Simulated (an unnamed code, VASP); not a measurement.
Si in VASP and in the unnamed code

```
Si
1.0
     2.74489    0.00000    0.00000
    -1.37244    2.37714    0.00000
     0.00000    0.00000    9.11797
Si
4
Direct
  0.00000 0.00000 0.00000
  0.00000 0.00000 0.50000
  0.33333 0.66667 0.25000
  0.66667 0.33333 0.75000
```

Alike in both runs: task single point; functional r2SCAN; k mesh 15 × 15 × 4; occupations fermi-dirac, width 0.1 eV; no spin polarisation.

|  | VASP | unnamed code |
| --- | --- | --- |
| version | VASP 6.6.1 | unnamed code |
| potentials or method | VASP PAW PBE potentials, release 64 (Si) | plane waves (500 eV) with PAW, scalar-relativistic |
| plane-wave cutoff (eV) | 520 | 500 |
| valence electrons in the cell | 16 | 16 |

```tsv
	VASP	unnamed code	unnamed code less VASP
pressure (GPa)	-5.7	-5.7	-0.05
traceless stress, the component that is largest in VASP (GPa)	1.77	1.77	-0.004
```

VASP's potentials were made for PBE, not for r2SCAN. The functional is the same, so the differences come from potentials, cutoffs and numerics.

Run times:

- unnamed code: 19 s of wall time on 1 thread of an Intel Xeon Platinum 8259CL (Skylake/Cascade Lake), started by `dft run input.yaml --threads 1 --pin off --max-ram 3584MiB --backend cpu --events-out ev --progress --plain --runs-dir out`.

Each time is that of a single run on a host shared with other jobs, which can slow it. A run may also have computed things that aren't shown. The unnamed code was a development build. These times show the scale of the cost.
